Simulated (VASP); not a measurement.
## Sm: electric field gradients with PBE

Sm:

```
CELL_PARAMETERS angstrom
-2.16438 2.16438 2.16438
2.16438 -2.16438 2.16438
2.16438 2.16438 -2.16438
ATOMIC_POSITIONS crystal
Sm 0.00000 0.00000 0.00000
```

This isn't the form of Sm at room conditions, which is rhombohedral.

| Property | Result |
| --- | --- |
| Program | VASP 6.6.1 |
| Task | electric field gradients |
| Functional | PBE |
| Potentials or basis | VASP PAW PBE potentials, release 64 (Sm) |
| Cutoff | 520 eV |
| k mesh | 15 × 15 × 15 |
| Occupations | fermi-dirac, width 0.05 eV |
| Spin | collinear spin, ferromagnetic start |
| Starting moments | [5.0] μB |
| Dipole correction | no |
| Further INCAR settings | ALGO = Normal; EDIFF = 1e-08; NBANDS = 18 |

```json
{"Pressure": "-0.6 GPa", "Net moment": "6.47 μB per cell", "Site moments": "Sm +5.67 μB", "Largest electric field gradient by atom": "under 0.05 V/Å² on every atom", "Valence electrons inside the program's atomic spheres": "Sm 13.62"}
```

Levels at points of the mesh, in eV from the Fermi level:
Spin up:
| k point | band 8 | band 9 | band 10 | band 11 | band 12 | band 13 | band 14 | band 15 | band 16 | band 17 |
| --- | --- | --- | --- | --- | --- | --- | --- | --- | --- | --- |
| (0.00, 0.00, 0.00) | -0.23 | -0.23 | -0.19 | -0.19 | -0.19 | 1.74 | 1.74 | 1.74 | 3.56 | 3.56 |
Spin down:
| k point | band 1 | band 2 | band 3 | band 4 | band 5 | band 6 | band 7 | band 8 | band 9 | band 10 |
| --- | --- | --- | --- | --- | --- | --- | --- | --- | --- | --- |
| (0.00, 0.00, 0.00) | -37.45 | -17.44 | -17.44 | -17.44 | -3.32 | 2.78 | 2.78 | 2.78 | 3.30 | 3.30 |

It took 2.4 min on 1 thread of Intel(R) Xeon(R) Platinum 8559C (Emerald Rapids) (shared host), peak memory 0.29 GiB.

Caveat: the magnetic or orbital state may not be the lowest; spin-orbit coupling is left out, which moves the levels of the heavy elements; semilocal functionals describe open f shells poorly, which spoils levels, moments and volumes. The state reached can hang on the start; a lower one may exist.
